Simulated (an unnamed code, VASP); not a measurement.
# Sc in VASP and in the unnamed code

```
Sc
1.0
     3.30880   -0.01654   -0.01654
    -1.66873    2.87378   -0.00606
    -0.02634   -0.02634    5.26800
Sc
2
Direct
  0.33333 0.66667 0.25000
  0.66667 0.33333 0.75000
```

Change from the starting cell: equal xy, yz and zx shear strains of -1 %, crystal datasets.

Alike in both runs: task electric field gradients; functional LDA; k mesh 13 × 13 × 7; occupations fermi-dirac, width 0.03 eV; no spin polarisation.

|  | VASP | unnamed code |
| --- | --- | --- |
| version | VASP 6.6.1 | unnamed code |
| potentials or method | VASP PAW LDA potentials, release 64 (Sc_sv), cutoff 520 eV | all-electron PAW with datasets made for the crystal, scalar-relativistic |

The unnamed code gave:

- pressure (GPa): -5.3
- traceless stress, the component that is largest in VASP (GPa): -1.20
- rms of the force components (eV/Å): 0.007
- size of Vzz on the site where it differs most (V/Å²): 9.0

Task: Estimate VASP's values.

Result: Pressure (GPa): -5.2; traceless stress, the component that is largest in VASP (GPa): -1.20; rms of the force components (eV/Å): 0.007; size of Vzz on the site where it differs most (V/Å²): 9.8.

LDA's correlation is that of Perdew and Zunger in VASP and of Perdew and Wang (1992) in the unnamed code. Atom by atom the forces differ by 0.000 eV/Å (rms over components). The unnamed code ran all-electron here, and VASP with PAW potentials.

Time and hardware:

|  | VASP | unnamed code |
| --- | --- | --- |
| wall time | not given | 36 s |
| run on | 1 core | 1 thread |
| processor | Intel Xeon 8481C | Intel Xeon 6975P-C (Granite Rapids) |
| launch command | `mpirun -np 1 vasp_std > vasp.out` | `dft run input.yaml --threads 1 --pin off --max-ram 3072MiB --backend cpu --events-out ev --progress --plain --runs-dir out` |

Each time is that of a single run on a shared host, so it is rough. A time includes anything else that the run computed. The unnamed code was a development build. These times show the scale of the cost.
